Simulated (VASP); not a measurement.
Write the native input for VASP 6.6.1 that does the following.

| Item | Value |
| --- | --- |
| Task | single point |
| Functional | PBE |
| Potentials or basis | VASP PAW PBE potentials, release 64 (Si) |
| Cutoff | 520 eV |
| k mesh | 2 × 2 × 2 |
| Occupations | gaussian, width 0.02 eV |
| Spin | no spin polarisation |
| Dipole correction | no |
| Further INCAR settings | LREAL = Auto; ALGO = Normal; EDIFF = 1e-06; NBANDS = 48 |

The structure of Si (a cell with a defect) lies in POSCAR:

```
Si
1.0
    0.0000000000      5.4300000000      5.4300000000
    5.4300000000      0.0000000000      5.4300000000
    5.4300000000      5.4300000000      0.0000000000
Si
17
Direct
   -0.0028442129      0.0030922308      0.0028505409
    0.1260788356      0.1246372475      0.1246444314
   -0.0028225399      0.0029821441      0.4969365773
    0.1235172836      0.1310930221      0.6226831932
   -0.0028581626      0.4968838379      0.0029055066
    0.1236276774      0.6229496926      0.1304833261
    0.0016716189      0.4996975637      0.4991146832
    0.1235481265      0.6227911127      0.6227574330
    0.4999693050     -0.0000278353      0.0000605129
    0.6249611518      0.1244912429      0.1244104640
    0.5039089196      0.0027040945      0.4967040586
    0.6249646319      0.1244304228      0.6262044550
    0.5039294264      0.4967929943      0.0024778642
    0.6249569190      0.6261091379      0.1244414962
    0.5039118016      0.4967166325      0.4967444361
    0.6331195521      0.6223701702      0.6221984361
    0.2516061660      0.7497094888      0.7491482851
```

One way to write it, as run:

INCAR

```
SYSTEM = Si
PREC = Accurate
ENCUT = 520
EDIFF = 1E-6
ISMEAR = 0
SIGMA = 0.02
LREAL = Auto
LASPH = .True.
NELM = 60
ALGO = Normal
ISIF = 2
LWAVE = .False.
LCHARG = .False.
GGA = PE
NBANDS = 48
```

KPOINTS

```
regular mesh
0
Gamma
  2 2 2
  0 0 0
```

Potentials or basis: VASP PAW PBE potentials, release 64 (Si).

Launch:

```console
$ cat potpaw_PBE.64/Si/POTCAR > POTCAR
$ mpirun -np 1 vasp_std > vasp.out
```

Results of the run:

```yaml
Pressure: 5.3 GPa
Largest_force: 0.027 eV/Å
Band_gap_on_the_k_mesh: zero (bands 34 and 35 overlap by 0.25 eV)
```

Caveat: the k points lie up to 0.50 Å⁻¹ apart.

Wall time 100 s on 1 thread of Intel(R) Xeon(R) 6975P-C (Granite Rapids), with other jobs on the host, peak memory 0.47 GiB.
